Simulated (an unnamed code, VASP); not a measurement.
Ag in VASP and in the unnamed code

The input INCAR:

```
SYSTEM = Ag
PREC = Accurate ; ENCUT = 520
EDIFF = 1E-7 ; ISMEAR = 0
SIGMA = 0.1 ; LREAL = .False.
LASPH = .True. ; NELM = 100
ALGO = Fast ; ISIF = 2
LWAVE = .False. ; LCHARG = .False.
GGA = PS ; NBANDS = 18
```

File KPOINTS:

```
Automatic mesh
0
Gamma
  16 16 16
  0 0 0
```

Contents of POSCAR:

```
Ag
1.0
    3.2251146552      0.0000000000      0.0000000000
    0.0000000000      3.2251146552      0.0000000000
    0.0967534397      0.0000000000      3.2251146552
Ag
2
Direct
    0.0000000000      0.0000000000      0.0000000000
    0.5000000000      0.5000000000      0.5000000000
```

Input for the unnamed code:

```yaml
crystal:
  lattice:
    - [3.2251146552, 0.0, 0.0]
    - [0.0, 3.2251146552, 0.0]
    - [0.0967534397, 0.0, 3.2251146552]
  atoms:
    - { symbol: Ag, position: [0.0, 0.0, 0.0] }
    - { symbol: Ag, position: [0.5, 0.5, 0.5] }
basis:
  ecutwfc: 420
kpoints:
  mp_grid: { grid: [16, 16, 16] }
hamiltonian:
  xc: pbesol
scf:
  occupations: { method: gaussian, width: 0.1 }
output:
  forces: true
  stress: true
  eigenvalues: true
```

Change from the starting cell: shear of c along a, cell held, atoms relaxed: +3.0 %.

Alike in both runs: task single point; functional PBEsol; k mesh 16 × 16 × 16; occupations gaussian, width 0.1 eV; no spin polarisation.

|  | VASP | unnamed code |
| --- | --- | --- |
| version | VASP 6.6.1 | unnamed code |
| potentials or method | VASP PAW PBE potentials, release 64 (Ag) | scalar-relativistic, plane waves, PAW |
| plane-wave cutoff (eV) | 520 | 420 |
| valence electrons in the cell | 22 | 38 |

|  | VASP | unnamed code | unnamed code less VASP |
| --- | --- | --- | --- |
| gap on the k mesh at the Fermi level (eV) | none | none | - |
| pressure (GPa) | -0.2 | 0.1 | +0.22 |
| traceless stress, the component that is largest in VASP (GPa) | -1.89 | -1.90 | -0.009 |

VASP's potentials were made for PBE, not for PBEsol. A gap of «none» marks a metal or a gap that the smearing closes. VASP's potentials hold 22 valence electrons a cell and the unnamed code's 38, so a difference there can come from the potentials and not from the codes.

Time and hardware:

- unnamed code: 33 s of wall time on 1 thread of an Intel Xeon Platinum 8259CL (Skylake/Cascade Lake), started by `dft run input.yaml --threads 1 --pin off --max-ram 2560MiB --backend cpu --events-out ev --progress --plain --runs-dir out`.

Each run was timed once on a host shared with other jobs, which can slow it. A run may also have computed things that aren't shown. The unnamed code was a development build. These times show the scale of the cost.
